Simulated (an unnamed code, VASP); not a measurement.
**One calculation of Zr3W, two programs**

The input INCAR:

```
PREC = Accurate
ENCUT = 500
EDIFF = 1E-6
ISMEAR = 0
SIGMA = 0.1
LREAL = False
LASPH = True
NELM = 120
ALGO = Normal
ISIF = 2
LWAVE = False
LCHARG = False
GGA = PE
NBANDS = 33
GGA_COMPAT = False
```

File KPOINTS:

```
Automatic mesh
0
Gamma
  4 4 6
```

File POSCAR:

```
Zr3W
1.0
    2.9531758621     -4.8547834082      0.0000000000
    2.9531758621      4.8547834082      0.0000000000
   -0.9825415977      0.0000000000      2.8500561057
Zr W
3 1
Direct
    0.5000000000      0.5000000000      0.0000000000
    0.0000000000      0.5000000000      0.5000000000
    0.5000000000      0.0000000000      0.5000000000
    0.0000000000      0.0000000000      0.0000000000
```

Input for the unnamed code:

```yaml
crystal:
  lattice:
    - [2.9531758621, -4.8547834082, 0.0]
    - [2.9531758621, 4.8547834082, 0.0]
    - [-0.9825415977, 0.0, 2.8500561057]
  atoms:
    - { symbol: Zr, position: [0.5, 0.5, 0.0] }
    - { symbol: Zr, position: [0.0, 0.5, 0.5] }
    - { symbol: Zr, position: [0.5, 0.0, 0.5] }
    - { symbol: W, position: [0.0, 0.0, 0.0] }
basis:
  ecutwfc: 420
kpoints:
  mp_grid: { grid: [4, 4, 6] }
hamiltonian:
  xc: pbe
scf:
  occupations: { method: gaussian, width: 0.1 }
  lower_state_search: "off"
output:
  forces: true
  stress: true
  eigenvalues: true
```

Alike in both runs: task single point; functional PBE; k mesh 4 × 4 × 6; occupations gaussian, width 0.1 eV; no spin polarisation.

|  | VASP | unnamed code |
| --- | --- | --- |
| version | VASP 6.6.1 | unnamed code |
| potentials or method | VASP PAW PBE potentials, release 64 (Zr_sv, W_sv) | scalar-relativistic, plane waves, PAW |
| plane-wave cutoff (eV) | 500 | 420 |
| valence electrons in the cell | 50 | 50 |

VASP gave:

- gap on the k mesh at the Fermi level (eV): none
- pressure (GPa): 0.1
- traceless stress, the component that is largest in VASP (GPa): -0.54

**Question.** Estimate the unnamed code's values.

**Answer.** gap on the k mesh at the Fermi level (eV): none; pressure (GPa): 0.1; traceless stress, the component that is largest in VASP (GPa): -0.56.

A gap of «none» marks a metal or a gap that the smearing closes.

The k mesh is coarse, so the values compare programs but aren't converged. Neither program's run includes spin-orbit coupling.

Time and hardware:

- unnamed code: 8.4 s of wall time on 1 thread of an Intel Xeon at 2.5 GHz (Skylake/Cascade Lake), started by `dft run input.yaml --threads 1 --pin off --max-ram 2560MiB --backend cpu --events-out ev --progress --plain --runs-dir out`.

Each run was timed once on a host shared with other jobs, which can slow it. A run may also have computed things that aren't shown. The unnamed code was a development build.
